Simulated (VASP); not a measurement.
# CdTe (F-43m) in VASP: notebook, part 2 of 2

VASP 6.6.1. Earlier steps stand in the parts before.

## (4) Single point, PBE (strain +4.0%)

The input, INCAR:

```
PREC = Accurate
ENCUT = 520
EDIFF = 1E-6
ISMEAR = 0
SIGMA = 0.01
LREAL = F
LASPH = T
NELM = 80
ALGO = Normal
ISIF = 2
LWAVE = F
LCHARG = F
GGA = PE
NBANDS = 16
```

The input, KPOINTS:

```
regular mesh
0
Gamma
  4 4 4
```

The input, POSCAR:

```
CdTe
1.0
    0.0000000000      3.4111533208      3.4111533208
    3.4111533208      0.0000000000      3.4111533208
    3.4111533208      3.4111533208      0.0000000000
Cd Te
1 1
Direct
    0.0000000000      0.0000000000      0.0000000000
    0.2500000000      0.2500000000      0.2500000000
```

Potentials or basis: VASP PAW PBE potentials, release 64 (Cd, Te).

Run with:

```sh
cat potpaw_PBE.64/Cd/POTCAR potpaw_PBE.64/Te/POTCAR > POTCAR
mpirun -np 1 vasp_std > vasp.out
```

OUTCAR:

```text
PREC = Accurate
   ENCUT = 520
   EDIFF = 1E-6
   ISMEAR = 0
   LREAL = F
   LASPH = T
   NELM = 80
   ISIF = 2
   GGA = PE

 ion  position               nearest neighbor table
   1  0.000  0.000  0.000-   2 2.95   2 2.95   2 2.95   2 2.95
   2  0.250  0.250  0.250-   1 2.95   1 2.95   1 2.95   1 2.95

  LATTYP: Found a face centered cubic cell.
 ALAT       =     6.8223066416

  Lattice vectors:

 A1 = (   0.0000000000,   3.4111533208,   3.4111533208)
 A2 = (   3.4111533208,   0.0000000000,   3.4111533208)
 A3 = (   3.4111533208,   3.4111533208,   0.0000000000)

Analysis of symmetry for initial positions (statically):
=====================================================================
 Subroutine PRICEL returns:
 Original cell was already a primitive cell.

 Routine SETGRP: Setting up the symmetry group for a
 face centered cubic supercell.

 Subroutine GETGRP returns: Found 24 space group operations
 (whereof 24 operations were pure point group operations)
 out of a pool of 48 trial point group operations.

The static configuration has the point symmetry T_d .

Analysis of symmetry for dynamics (positions and initial velocities):
[... 141 lines left out ...]

 E-fermi :   1.1845     XC(G=0):  -7.9089

 val. band max:        1.1037703922   @ k =   0.0000   0.0000   0.0000
 cond. band min:       1.4101834104   @ k =   0.0000   0.0000   0.0000
 fundamental gap:      0.3064130182
 Fermi energy:         1.1844902206

 k-point     1 :       0.0000    0.0000    0.0000
  band No.  band energies     occupation
      1      -9.3033      2.00000
      2      -6.8058      2.00000
      3      -6.8058      2.00000
      4      -6.8058      2.00000
      5      -6.6443      2.00000
      6      -6.6443      2.00000
[... 129 lines left out ...]
      3      -6.7230      2.00000
      4      -6.6613      2.00000
      5      -6.6413      2.00000
      6      -6.2579      2.00000
[... 8 lines left out ...]
     15      11.5310      0.00000
     16      11.8518      0.00000

------------------------ aborting loop because EDIFF is reached ----------------------------------------

  FORCE on cell =-STRESS in cart. coord.  units (eV):
  Direction    XX          YY          ZZ          XY          YZ          ZX
  --------------------------------------------------------------------------------------
  -------------------------------------------------------------------------------------
  Total       -1.1680411     -1.1680411     -1.1680411     -0.0000000      0.0000000     -0.0000000
  in kB      -23.5740929    -23.5740929    -23.5740929     -0.0000000      0.0000000     -0.0000000
  external PRESSURE =     -23.5740929 kB  Pullay stress =       0.0000000 kB

 VOLUME and BASIS-vectors are now :
 -----------------------------------------------------------------------------
  energy-cutoff  :      520.00
  volume of cell :       79.38
      direct lattice vectors                 reciprocal lattice vectors
     0.000000000  3.411153321  3.411153321    -0.146577991  0.146577991  0.146577991
     3.411153321  0.000000000  3.411153321     0.146577991 -0.146577991  0.146577991
     3.411153321  3.411153321  0.000000000     0.146577991  0.146577991 -0.146577991

 POSITION                                       TOTAL-FORCE (eV/Angst)
 -----------------------------------------------------------------------------------
      0.00000      0.00000      0.00000        -0.000000     -0.000000     -0.000000
      1.70558      1.70558      1.70558         0.000000      0.000000      0.000000
 -----------------------------------------------------------------------------------
    total drift:                               -0.000000     -0.000000     -0.000000

  FREE ENERGIE OF THE ION-ELECTRON SYSTEM (eV)
  ---------------------------------------------------
  free  energy   TOTEN  =        -4.7052235612 eV

  energy  without entropy=       -4.7052235612  energy(sigma->0) =       -4.70522356
```

OSZICAR:

```text
N       E                     dE             d eps       ncg     rms          rms(c)
DAV:   1     0.962279923143E+02    0.96228E+02   -0.82706E+03   256   0.960E+02
DAV:   2    -0.135526124322E+01   -0.97583E+02   -0.92746E+02   320   0.228E+02
DAV:   3    -0.493449095063E+01   -0.35792E+01   -0.35751E+01   344   0.456E+01
DAV:   4    -0.497025602264E+01   -0.35765E-01   -0.35764E-01   368   0.395E+00
DAV:   5    -0.497036222011E+01   -0.10620E-03   -0.10620E-03   320   0.198E-01    0.411E+00
DAV:   6    -0.471997330820E+01    0.25039E+00   -0.40771E-01   296   0.665E+00    0.358E+00
DAV:   7    -0.470339557949E+01    0.16578E-01   -0.10092E-01   272   0.197E+00    0.147E+00
DAV:   8    -0.470462914996E+01   -0.12336E-02   -0.94203E-03   312   0.103E+00    0.420E-01
DAV:   9    -0.470509138148E+01   -0.46223E-03   -0.10404E-03   320   0.286E-01    0.830E-02
DAV:  10    -0.470517024873E+01   -0.78867E-04   -0.11038E-04   320   0.942E-02    0.522E-02
DAV:  11    -0.470522394728E+01   -0.53699E-04   -0.79063E-05   304   0.470E-02    0.284E-02
DAV:  12    -0.470522356122E+01    0.38606E-06   -0.32128E-06   328   0.130E-02
   1 F= -.47052236E+01 E0= -.47052236E+01  d E =-.133350E-31
```

Wall time 10 s (1 thread of Intel Xeon Platinum 8375C at 2.90GHz (Ice Lake), shared host); peak memory 0.2 GiB.

What came out:

```
Free energy            : -4.7052 eV
Pressure               : -2.4 GPa
Band gap on the k mesh : 0.31 eV
```

Levels at points of the mesh, in eV from the valence-band top:
| k point | band 5 | band 6 | band 7 | band 8 | band 9 | band 10 | band 11 | band 12 | band 13 | band 14 |
| --- | --- | --- | --- | --- | --- | --- | --- | --- | --- | --- |
| (0.00, 0.00, 0.00) | -7.75 | -7.75 | 0.00 | 0.00 | 0.00 | 0.31 | 4.65 | 4.65 | 4.65 | 7.22 |
| (0.50, 0.00, 0.00) | -7.74 | -7.50 | -3.65 | -0.58 | -0.58 | 1.63 | 5.19 | 5.19 | 6.79 | 8.20 |
| (0.50, 0.50, 0.00) | -7.73 | -7.41 | -3.64 | -1.40 | -1.40 | 2.61 | 2.89 | 8.08 | 8.34 | 8.34 |

Caveat: the cell differs from its parent crystal (strain +4.0%); semilocal functionals underestimate gaps, and a narrow one can read as zero; spin-orbit coupling is left out, which moves the levels of the heavy elements.

## (5) Summary

| cell | gap on the mesh (eV) | pressure (GPa) |
| --- | --- | --- |
| a = 4.731 Å, angles 60.0°, 2 atoms | 0.47 | -0.8 |
| a = 4.778 Å, angles 60.0°, 2 atoms | 0.39 | -1.6 |
| a = 4.824 Å, angles 60.0°, 2 atoms | 0.31 | -2.4 |

Alike in all rows: task single point; level PBE; potentials or basis VASP PAW PBE potentials, release 64 (Cd, Te); no spin polarisation; k mesh 4 × 4 × 4; cutoff (eV) 520; smearing gaussian 0.01 eV.

Caveats: semilocal functionals underestimate gaps, and a narrow one can read as zero; spin-orbit coupling is left out, which moves the levels of the heavy elements.

Total energies depend on the potentials used, so only differences within one code and one set of settings carry meaning.
